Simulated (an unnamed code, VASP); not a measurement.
# Te: VASP beside the unnamed code

File INCAR:

```
PREC = Accurate
ENCUT = 520
EDIFF = 1E-6
ISMEAR = -1
SIGMA = 0.1
LREAL = False
LASPH = True
NELM = 80
ALGO = Normal
ISIF = 2
LWAVE = False
LCHARG = False
GGA = RE
NBANDS = 13
```

File KPOINTS:

```
Automatic mesh
0
Gamma
  10 10 8
```

The input POSCAR:

```
Te
1.0
    4.2693733769      0.0000000000      0.0000000000
   -2.1346866884      3.6973858026      0.0000000000
    0.0000000000      0.0000000000      4.5788742299
Te
2
Direct
    0.3333333333      0.6666666667      0.2500000000
    0.6666666667      0.3333333333      0.7500000000
```

Input for the unnamed code:

```yaml
crystal:
  lattice:
    - [4.2693733769, 0.0, 0.0]
    - [-2.1346866884, 3.6973858026, 0.0]
    - [0.0, 0.0, 4.5788742299]
  atoms:
    - { symbol: Te, position: [0.3333333333, 0.6666666667, 0.25] }
    - { symbol: Te, position: [0.6666666667, 0.3333333333, 0.75] }
hamiltonian:
  xc: revpbe
  pseudopotentials:
    kind: paw
    paw:
      Te: "pseudopotentials/Te.paw"
basis:
  ecutwfc: 420
  fft_grid_basis: typed
kpoints:
  mp_grid: { grid: [10, 10, 8], shift: [0, 0, 0] }
magnetization:
  spin_polarized: false
scf:
  occupations: { method: fermi_dirac, width: 0.1 }
  lower_state_search: "off"
output:
  stress: true
  write_density: true
  write_potential: true
  elf: true
  volumetric_format: npy
```

Alike in both runs: task single point; functional revPBE; k mesh 10 × 10 × 8; occupations fermi-dirac, width 0.1 eV; no spin polarisation.

|  | VASP | unnamed code |
| --- | --- | --- |
| version | VASP 6.6.1 | unnamed code |
| potentials or method | VASP PAW PBE potentials, release 64 (Te) | plane waves (420 eV) with PAW, scalar-relativistic |
| plane-wave cutoff (eV) | 520 | 420 |
| valence electrons in the cell | 12 | 32 |

|  | VASP | unnamed code | unnamed code less VASP |
| --- | --- | --- | --- |
| pressure (GPa) | -4.0 | -3.9 | +0.06 |
| traceless stress, the component that is largest in VASP (GPa) | -1.77 | -1.75 | +0.015 |

VASP's potentials were made for PBE, not for revPBE. With one functional, cell and mesh, what is left measures potentials, basis and numerics. VASP's potentials hold 12 valence electrons a cell and the unnamed code's 32, so a difference there can come from the potentials and not from the codes.

Neither program's run includes spin-orbit coupling.
